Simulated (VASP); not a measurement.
A run of VASP 6.6.1 is set up as follows.

Contents of INCAR:

```
PREC     = Accurate       # precision mode
ENCUT    = 500            # plane-wave cutoff, eV
EDIFF    = 1E-6           # SCF threshold, eV
ISMEAR   = 0              # smearing method
SIGMA    = 0.1            # smearing width, eV
LREAL    = F              # projectors in reciprocal space
LASPH    = T              # aspherical terms in the spheres
NELM     = 120            # most SCF steps
ALGO     = Normal         # electronic algorithm
ISIF     = 2              # what is computed and relaxed
LWAVE    = F              # write WAVECAR
LCHARG   = F              # write CHGCAR
GGA      = PE             # functional
NBANDS   = 38             # bands
GGA_COMPAT= F
```

Contents of KPOINTS:

```
regular mesh
0
Gamma
  6 6 2
```

The input POSCAR:

```
Ba2TaS4
1.0
    5.2984484700      0.0000000000      0.0000000000
   -2.6492242300      4.5885909700      0.0000000000
    0.0000000000      0.0000000000      8.7619060400
Ba Ta S
2 1 4
Direct
    0.0000000000      0.0000000000      0.7790749100
    0.0000000000      0.0000000000      0.2209250900
    0.0000000000      0.0000000000      0.5000000000
    0.5000000000      0.0000000000      0.5000000000
    0.0000000000      0.5000000000      0.5000000000
    0.5000000000      0.5000000000      0.5000000000
    0.0000000000      0.0000000000      0.0000000000
```

Potentials or basis: VASP PAW PBE potentials, release 64 (Ba_sv, Ta_sv_GW, S).

Run with:

```bash
$ cat potpaw_PBE.64/Ba_sv/POTCAR potpaw_PBE.64/Ta_sv_GW/POTCAR potpaw_PBE.64/S/POTCAR > POTCAR
$ mpirun -np 1 vasp_std > vasp.out
```

Task: What does it give for the largest force?

Result: 20.671 eV/Å.

Task: Predict the band gap on the k mesh.

Result: Zero (an odd number of electrons rules out a gap without spin polarisation).

Task: What does it give for the pressure?

Result: 31.6 GPa.

Stress tensor (GPa, compression positive):
```
-0.19  0.00  0.00
 0.00 -0.19  0.00
 0.00  0.00 95.22
```

Caveat: the stress differs along the axes, from -0 to 95 GPa; spin-orbit coupling is left out, which moves the levels of the heavy elements; an odd number of electrons without spin polarisation forces a metal; a magnetic or distorted state may lie lower.

Run time: the PBE single point behind this (7 atoms in its input) took 4.7 min on one MPI rank of Intel Xeon Platinum 8259CL (Skylake/Cascade Lake). The host was shared with other jobs, which can slow a run.
